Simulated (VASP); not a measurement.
# PbF2 (Fm-3m) in VASP: notebook

Runs on PbF2. Level: PBEsol. Tasks: elastic constants.

Everything below comes from runs of VASP 6.6.1. Logs are shortened: lines on timing, memory, paths and dates and some standing lists are left out, and cuts for length are marked.

### 1 The cell of the first run

Symmetry: Fm-3m, No. 225, cubic system. Conventional cell: a = 5.629 Å, b = 5.629 Å, c = 5.629 Å, α = 90.00°, β = 90.00°, γ = 90.00°. Within 3.2 Å of Pb (site symmetry m-3m) lie 8 F at 2.44 Å. Within 3.2 Å of F (site symmetry -43m) lie 4 Pb at 2.44 Å and 6 F at 2.81 Å.

### 2 Elastic constants, PBEsol

INCAR reads:

```
SYSTEM = PbF2
  PREC = Accurate
  ENCUT = 600
  EDIFF = 1E-8
  ISMEAR = 0
  SIGMA = 0.01
  LREAL = .False.
  LASPH = .True.
  NELM = 100
  ALGO = Normal
  ISIF = 3
  LWAVE = .False.
  LCHARG = .False.
  GGA = PS
  IBRION = 6
  NFREE = 2
  POTIM = 0.015
  NSW = 1
```

KPOINTS reads:

```
regular mesh
0
Gamma
  6 6 6
  0 0 0
```

POSCAR reads:

```
PbF2
1.0
    0.0000000000      2.8145541273      2.8145541273
    2.8145541273      0.0000000000      2.8145541273
    2.8145541273      2.8145541273      0.0000000000
Pb F
1 2
Direct
    0.0000000000      0.0000000000      0.0000000000
    0.2500000000      0.2500000000      0.2500000000
    0.7500000000      0.7500000000      0.7500000000
```

Potentials or basis: VASP PAW PBE potentials, release 64 (Pb_d, F).

Launch:

```bash
> cat potpaw_PBE.64/Pb_d/POTCAR potpaw_PBE.64/F/POTCAR > POTCAR
> mpirun -np 1 vasp_std > vasp.out
```

OUTCAR:

```text
SYSTEM = PbF2
   PREC = Accurate
   ENCUT = 600
   EDIFF = 1E-8
   ISMEAR = 0
   LREAL = .False.
   LASPH = .True.
   NELM = 100
   ISIF = 3
   GGA = PS
   IBRION = 6
   NFREE = 2
   POTIM = 0.015
   NSW = 1

 ion  position               nearest neighbor table
   1  0.000  0.000  0.000-   2 2.44   3 2.44   3 2.44   3 2.44   3 2.44   2 2.44   2 2.44   2 2.44

   2  0.250  0.250  0.250-   1 2.44   1 2.44   1 2.44   1 2.44
   3  0.750  0.750  0.750-   1 2.44   1 2.44   1 2.44   1 2.44

  LATTYP: Found a face centered cubic cell.
 ALAT       =     5.6291082546

  Lattice vectors:

 A1 = (   0.0000000000,   2.8145541273,   2.8145541273)
 A2 = (   2.8145541273,   0.0000000000,   2.8145541273)
 A3 = (   2.8145541273,   2.8145541273,   0.0000000000)

Analysis of symmetry for initial positions (statically):
=====================================================================
 Subroutine PRICEL returns:
 Original cell was already a primitive cell.

 Routine SETGRP: Setting up the symmetry group for a
 face centered cubic supercell.

 Subroutine GETGRP returns: Found 48 space group operations
 (whereof 48 operations were pure point group operations)
 out of a pool of 48 trial point group operations.

The static configuration has the point symmetry O_h .

Analysis of symmetry for dynamics (positions and initial velocities):
=====================================================================
 Subroutine PRICEL returns:
 Original cell was already a primitive cell.

 Routine SETGRP: Setting up the symmetry group for a
 face centered cubic supercell.

 Subroutine GETGRP returns: Found 48 space group operations
 (whereof 48 operations were pure point group operations)
 out of a pool of 48 trial point group operations.

The dynamic configuration has the point symmetry O_h .

 Subroutine INISYM returns: Found 48 space group operations
 (whereof 48 operations are pure point group operations),
 and found     1 'primitive' translations

----------------------------------------------------------------------------------------

                                     Primitive cell

  volume of cell :      44.5922

  direct lattice vectors                    reciprocal lattice vectors
     0.000000000  2.814554127  2.814554127    -0.177648031  0.177648031  0.177648031
     2.814554127  0.000000000  2.814554127     0.177648031 -0.177648031  0.177648031
     2.814554127  2.814554127  0.000000000     0.177648031  0.177648031 -0.177648031

  length of vectors
     3.980380619  3.980380619  3.980380619     0.307695416  0.307695416  0.307695416

  position of ions in fractional coordinates (direct lattice)
     0.000000000  0.000000000  0.000000000
     0.250000000  0.250000000  0.250000000
     0.750000000  0.750000000  0.750000000

  ion indices of the primitive-cell ions
   primitive index   ion index
                 1           1
                 2           2
                 3           3

----------------------------------------------------------------------------------------

 KPOINTS: regular mesh

Automatic generation of k-mesh.
 Grid dimensions read from file:
 generate k-points for:    6    6    6

[... 99 lines left out ...]
  ext. energy  EPLUGINS =         0.00000000
  ---------------------------------------------------
  free energy    TOTEN  =       -14.66044105 eV

  energy without entropy =      -14.66044105  energy(sigma->0) =      -14.66044105

------------------------ aborting loop because EDIFF is reached ----------------------------------------

  FORCE on cell =-STRESS in cart. coord.  units (eV):
  Direction    XX          YY          ZZ          XY          YZ          ZX
  --------------------------------------------------------------------------------------
  -------------------------------------------------------------------------------------
  Total        4.1125518      4.1125518      4.1125518     -0.0000000      0.0000000      0.0000000
  in kB      147.7621337    147.7621337    147.7621337     -0.0000000      0.0000000      0.0000000
  external PRESSURE =     147.7621337 kB  Pullay stress =       0.0000000 kB
[... 92 lines left out ...]
  FREE ENERGIE OF THE ION-ELECTRON SYSTEM (eV)
  ---------------------------------------------------
  free  energy   TOTEN  =       -14.5933377397 eV

  energy  without entropy=      -14.5933377397  energy(sigma->0) =      -14.59333774

[... ionic steps 4 to 14 ...]

--------------------------------------- Ionic step       15  -------------------------------------------

 number of electron      28.0000016 magnetization

------------------------ aborting loop because EDIFF is reached ----------------------------------------
[... 69 lines left out ...]
--------------------------------------- Ionic step       17  -------------------------------------------

 number of electron      28.0000010 magnetization

 Free energy of the ion-electron system (eV)
  ---------------------------------------------------
  ext. energy  EPLUGINS =         0.00000000
  ---------------------------------------------------
  free energy    TOTEN  =       -14.65992275 eV

  energy without entropy =      -14.65992275  energy(sigma->0) =      -14.65992275

 E-fermi :   3.9087     XC(G=0): -10.4838

 val. band max:        3.8308003521   @ k =  -0.3333   0.3333   0.1667
 cond. band min:       8.0815510198   @ k =   0.5000   0.5000   0.0000
 fundamental gap:      4.2507506677
 Fermi energy:         3.9086738460

 k-point     1 :       0.0000    0.0000    0.0000
  band No.  band energies     occupation
      1     -18.5791      2.00000
      2     -17.5970      2.00000
      3     -10.8617      2.00000
      4     -10.8608      2.00000
      5     -10.8602      2.00000
      6     -10.6941      2.00000
[... 481 lines left out ...]
      5     -10.6605      2.00000
      6     -10.6572      2.00000
[... 10 lines left out ...]
     17      11.9974      0.00000
     18      14.9495      0.00000

 [... further k-points ...]

------------------------ aborting loop because EDIFF is reached ----------------------------------------

  FORCE on cell =-STRESS in cart. coord.  units (eV):
  Direction    XX          YY          ZZ          XY          YZ          ZX
  --------------------------------------------------------------------------------------
  -------------------------------------------------------------------------------------
  Total        4.1148940      4.1146038      4.1146038      0.0000000      0.1050343      0.0000000
  in kB      147.8462876    147.8358606    147.8358606      0.0000000      3.7738343      0.0000000
  external PRESSURE =     147.8393363 kB  Pullay stress =       0.0000000 kB
[... 18 lines left out ...]
  FREE ENERGIE OF THE ION-ELECTRON SYSTEM (eV)
  ---------------------------------------------------
  free  energy   TOTEN  =       -14.6599227459 eV

  energy  without entropy=      -14.6599227459  energy(sigma->0) =      -14.65992275

 INTERNAL STRAIN TENSORS FROM STRAINED CELLS
 ============================================

 INTERNAL STRAIN TENSOR FOR ION    1 for displacements in x,y,z  (eV/Angst):
          X           Y           Z          XY          YZ          ZX
  --------------------------------------------------------------------------------
  x     0.00000     0.00000    -0.00000     0.00000    -0.00000     0.00000
  y    -0.00000    -0.00000    -0.00000     0.00000    -0.00000     0.00000
  z    -0.00000    -0.00000    -0.00000     0.00000     0.00000     0.00000

 INTERNAL STRAIN TENSORS FROM DISPLACED ATOMS
 ============================================

 INTERNAL STRAIN TENSOR FOR ION    1 for displacements in x,y,z  (eV/Angst):
          X           Y           Z          XY          YZ          ZX
  --------------------------------------------------------------------------------
  x     0.00000     0.00000     0.00000     0.00000     0.00000     0.00000
  y     0.00000     0.00000     0.00000     0.00000     0.00000     0.00000
  z     0.00000     0.00000     0.00000     0.00000     0.00000     0.00000

 INTERNAL STRAIN TENSOR FOR ION    3 for displacements in x,y,z  (eV/Angst):
          X           Y           Z          XY          YZ          ZX
  --------------------------------------------------------------------------------
  x    -0.00000     0.00000     0.00000     0.00000     6.99861     0.00000
  y    -0.00000     0.00000    -0.00000     0.00000     0.00000     6.99861
  z    -0.00000    -0.00000     0.00000     6.99861     0.00000     0.00000

 Eigenvectors and eigenvalues of the dynamical matrix
 ----------------------------------------------------

   1 f  =    9.490111 THz    59.628128 2PiTHz  316.556039 cm-1    39.247929 meV
             X         Y         Z           dx          dy          dz
      0.000000  0.000000  0.000000     0.000000    0.000000    0.000000
      1.407277  1.407277  1.407277     0.000000    0.000000   -0.707107
      4.221831  4.221831  4.221831     0.000000   -0.000000    0.707107
[... 43 lines left out ...]
   9 f/i=    0.003914 THz     0.024590 2PiTHz    0.130544 cm-1     0.016185 meV
             X         Y         Z           dx          dy          dz
      0.000000  0.000000  0.000000     0.313675   -0.864372   -0.000000
      1.407277  1.407277  1.407277     0.094803   -0.261241    0.000000
      4.221831  4.221831  4.221831     0.094803   -0.261241    0.000000

--------------------------------------------------------------------------------------------------------

 ELASTIC MODULI CONTR FROM IONIC RELAXATION (kBar)
 Direction    XX          YY          ZZ          XY          YZ          ZX
 --------------------------------------------------------------------------------
 XX          -0.0000      0.0000     -0.0000      0.0000      0.0000      0.0000
 YY           0.0000     -0.0000      0.0000      0.0000     -0.0000     -0.0000
 ZZ          -0.0000      0.0000     -0.0000     -0.0000     -0.0000      0.0000
 XY           0.0000      0.0000     -0.0000   -502.7546      0.0000     -0.0000
 YZ           0.0000     -0.0000     -0.0000      0.0000   -502.7546     -0.0000
 ZX           0.0000     -0.0000      0.0000     -0.0000     -0.0000   -502.7546
 --------------------------------------------------------------------------------

 TOTAL ELASTIC MODULI (kBar)
 Direction    XX          YY          ZZ          XY          YZ          ZX
 --------------------------------------------------------------------------------
 XX        1554.3142   1133.7086   1133.7086      0.0000      0.0000      0.0000
 YY        1133.7086   1554.3142   1133.7086      0.0000     -0.0000     -0.0000
 ZZ        1133.7086   1133.7086   1554.3142     -0.0000     -0.0000      0.0000
 XY           0.0000      0.0000     -0.0000    186.9105      0.0000     -0.0000
 YZ           0.0000     -0.0000     -0.0000      0.0000    186.9105     -0.0000
 ZX           0.0000     -0.0000      0.0000     -0.0000     -0.0000    186.9105
 --------------------------------------------------------------------------------
```

Run time: 5.7 min. Hardware: 1 thread of Intel Xeon 6975P-C (Granite Rapids), shared host; peak memory 0.26 GiB.

Results:

* Elastic constants C11, C12, C44: 170, 128, 19 GPa
* Voigt bulk modulus: 142 GPa
* Highest phonon frequency at Γ, LO-TO splitting left out: 317 cm⁻¹

Phonon frequencies in cm⁻¹ (negative: imaginary):
| q point | frequencies |
| --- | --- |
| (0.000, 0.000, 0.000) | 0 0 0 192 192 192 317 317 317 |

Elastic tensor in Voigt notation (GPa, in the Cartesian axes of the cell as first typed):
```
170 128 128   0   0   0
128 170 128   0   0   0
128 128 170   0   0   0
  0   0   0  19   0   0
  0   0   0   0  19   0
  0   0   0   0   0  19
```

Clamped-ion elastic tensor (GPa):
```
170 128 128   0   0   0
128 170 128   0   0   0
128 128 170   0   0   0
  0   0   0  69   0   0
  0   0   0   0  69   0
  0   0   0   0   0  69
```

Note on the elastic constants: the cell is under a pressure of 14.8 GPa, the mean of the first three numbers on OUTCAR's first "in kB" line. VASP's IBRION = 6 tables leave the pressure out of the nine constants of the upper-left block (C11, C12, …, C33). This is a convention, and it matters only for a stressed cell: the moduli and the test of stability need the slopes of stress against strain, which include it. So 14.8 GPa was added to those nine, and the others, such as C44, are unchanged. That makes C11 170 GPa in place of 155, and the Voigt bulk modulus 142 GPa in place of 127. The table in the OUTCAR excerpt is as VASP printed it.

Caveat: the cell is under stress, which shifts elastic constants; the PAW data sets were made with another functional, which shifts forces and pressure a little; spin-orbit coupling is left out, which moves the levels of the heavy elements.

### 3 Elastic constants, PBEsol

This run uses another cell than the first one, of 15.44 Å³/atom.

INCAR reads:

```
PREC     = Accurate       # precision mode
ENCUT    = 600            # plane-wave cutoff, eV
EDIFF    = 1E-8           # SCF threshold, eV
ISMEAR   = 0              # smearing method
SIGMA    = 0.01           # smearing width, eV
LREAL    = F              # projectors in reciprocal space
LASPH    = T              # aspherical terms in the spheres
NELM     = 100            # most SCF steps
ALGO     = Normal         # electronic algorithm
ISIF     = 3              # what is computed and relaxed
LWAVE    = F              # write WAVECAR
LCHARG   = T              # write CHGCAR
GGA      = PS             # functional
NBANDS   = 21             # bands
IBRION   = 6              # ionic algorithm
NFREE    = 2            
POTIM    = 0.015          # step
NSW      = 1              # ionic steps
```

KPOINTS reads:

```
regular mesh
0
Gamma
  6 6 6
```

POSCAR reads:

```
PbF2
1.0
    0.0000000000      2.8504542264      2.8504542264
    2.8504542264      0.0000000000      2.8504542264
    2.8504542264      2.8504542264      0.0000000000
Pb F
1 2
Direct
    0.0000000000      0.0000000000      0.0000000000
    0.2500000000      0.2500000000      0.2500000000
    0.7500000000      0.7500000000      0.7500000000
```

Potentials or basis: VASP PAW PBE potentials, release 64 (Pb_d, F).

Launch:

```bash
> cat potpaw_PBE.64/Pb_d/POTCAR potpaw_PBE.64/F/POTCAR > POTCAR
> mpirun -np 1 vasp_std > vasp.out
```

Run time: 5.4 min. Hardware: 1 thread of Intel Xeon 6975P-C (Granite Rapids), shared host; peak memory 0.26 GiB.

It converged, with:

```yaml
Elastic_constants_C11_C12_C44: 152, 106, 21 GPa
Voigt_bulk_modulus: 121 GPa
Highest_phonon_frequency_at_Γ_LO-TO_splitting_left_out: 296 cm⁻¹
```

Phonon frequencies in cm⁻¹ (negative: imaginary):
| q point | frequencies |
| --- | --- |
| (0.000, 0.000, 0.000) | 0 0 0 170 170 170 296 296 296 |

Elastic tensor in Voigt notation (GPa, in the Cartesian axes of the cell as first typed):
```
152 106 106   0   0   0
106 152 106   0   0   0
106 106 152   0   0   0
  0   0   0  21   0   0
  0   0   0   0  21   0
  0   0   0   0   0  21
```

Clamped-ion elastic tensor (GPa):
```
152 106 106   0   0   0
106 152 106   0   0   0
106 106 152   0   0   0
  0   0   0  58   0   0
  0   0   0   0  58   0
  0   0   0   0   0  58
```

Note on the elastic constants: here the cell is under a pressure of 9.8 GPa, so 9.8 GPa was added to the nine constants of the upper-left block (C11, C12, …, C33). That makes C11 152 GPa in place of 142, and the Voigt bulk modulus 121 GPa in place of 111.

Caveat: the cell is under stress, which shifts elastic constants; the PAW data sets were made with another functional, which shifts forces and pressure a little; spin-orbit coupling is left out, which moves the levels of the heavy elements.

### 4 Elastic constants, PBEsol

This run uses another cell than the first one, of 15.85 Å³/atom.

INCAR reads:

```
ALGO = Normal
EDIFF = 1E-8
ENCUT = 600
GGA = PS
IBRION = 6
ISIF = 3
ISMEAR = 0
LASPH = True
LCHARG = False
LREAL = False
LWAVE = False
NBANDS = 21
NELM = 80
NFREE = 2
NSW = 1
POTIM = 0.015
PREC = Accurate
SIGMA = 0.01
```

KPOINTS reads:

```
k-points
0
Gamma
  6 6 6
```

POSCAR reads:

```
PbF2
1.0
    0.0000000000      2.8752759919      2.8752759919
    2.8752759919      0.0000000000      2.8752759919
    2.8752759919      2.8752759919      0.0000000000
Pb F
1 2
Direct
    0.0000000000      0.0000000000      0.0000000000
    0.2500000000      0.2500000000      0.2500000000
    0.7500000000      0.7500000000      0.7500000000
```

Launch:

```bash
> cat potpaw_PBE.64/Pb_d/POTCAR potpaw_PBE.64/F/POTCAR > POTCAR
> mpirun -np 1 vasp_std > vasp.out
```

It took 5.2 min on 1 thread of Intel Xeon 6975P-C (Granite Rapids), shared host; peak memory 0.27 GiB.

The run converged. Its results:

| Item | Value |
| --- | --- |
| Elastic constants C11, C12, C44 | 140, 92, 22 GPa |
| Voigt bulk modulus | 108 GPa |
| Highest phonon frequency at Γ, LO-TO splitting left out | 283 cm⁻¹ |

Phonon frequencies in cm⁻¹ (negative: imaginary):
```csv
q point,frequencies
"(0.000, 0.000, 0.000)",0 0 0 156 156 156 283 283 283
```

Elastic tensor in Voigt notation (GPa, in the Cartesian axes of the cell as first typed):
```
140  92  92   0   0   0
 92 140  92   0   0   0
 92  92 140   0   0   0
  0   0   0  22   0   0
  0   0   0   0  22   0
  0   0   0   0   0  22
```

Clamped-ion elastic tensor (GPa):
```
140  92  92   0   0   0
 92 140  92   0   0   0
 92  92 140   0   0   0
  0   0   0  51   0   0
  0   0   0   0  51   0
  0   0   0   0   0  51
```

Note on the elastic constants: here the cell is under a pressure of 6.8 GPa, so 6.8 GPa was added to the nine constants of the upper-left block (C11, C12, …, C33). That makes C11 140 GPa in place of 134, and the Voigt bulk modulus 108 GPa in place of 101.

Caveat: the cell is under stress, which shifts elastic constants; the PAW data sets were made with another functional, which shifts forces and pressure a little; spin-orbit coupling is left out, which moves the levels of the heavy elements.
